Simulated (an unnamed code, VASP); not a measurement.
## Cu: VASP beside the unnamed code

```
Cu
1.0
     2.59745    0.00000    0.00000
    -1.29872    2.24946    0.00000
     0.00000    0.00000    4.21539
Cu
2
Direct
  0.33333 0.66667 0.25000
  0.66667 0.33333 0.75000
```

Change from the starting cell: strain +0.025 along x and y, +0.025 along z, atoms carried along.

Alike in both runs: task single point; functional PBE; k mesh 24 × 24 × 12; occupations gaussian, width 0.15 eV; no spin polarisation.

|  | VASP | unnamed code |
| --- | --- | --- |
| version | VASP 6.6.1 | unnamed code |
| potentials or method | VASP PAW PBE potentials, release 64 (Cu_sv_GW) | scalar-relativistic, plane waves, PAW |
| plane-wave cutoff (eV) | 820 | 420 |
| valence electrons in the cell | 38 | 38 |

|  | VASP | unnamed code | unnamed code less VASP |
| --- | --- | --- | --- |
| gap on the k mesh at the Fermi level (eV) | none | none | - |
| pressure (GPa) | -5.3 | -3.7 | +1.66 |
| traceless stress, the component that is largest in VASP (GPa) | 1.08 | 1.07 | -0.010 |

A gap of «none» marks a metal or a gap that the smearing closes.

How long it took:

|  | VASP | unnamed code |
| --- | --- | --- |
| wall time | not given | 5.8 s |
| run on | 1 core | 1 thread |
| processor | Intel Xeon Platinum 8375C (Ice Lake) | Intel Xeon 6975P-C (Granite Rapids) |
| launch command | `mpirun -np 1 vasp_std > vasp.out` | `dft run input.yaml --threads 1 --pin off --max-ram 2560MiB --backend cpu --events-out ev --progress --plain --runs-dir out` |

Each time is that of a single run on a host shared with other jobs, which can slow it. A time includes anything else that the run computed. The unnamed code was a development build.
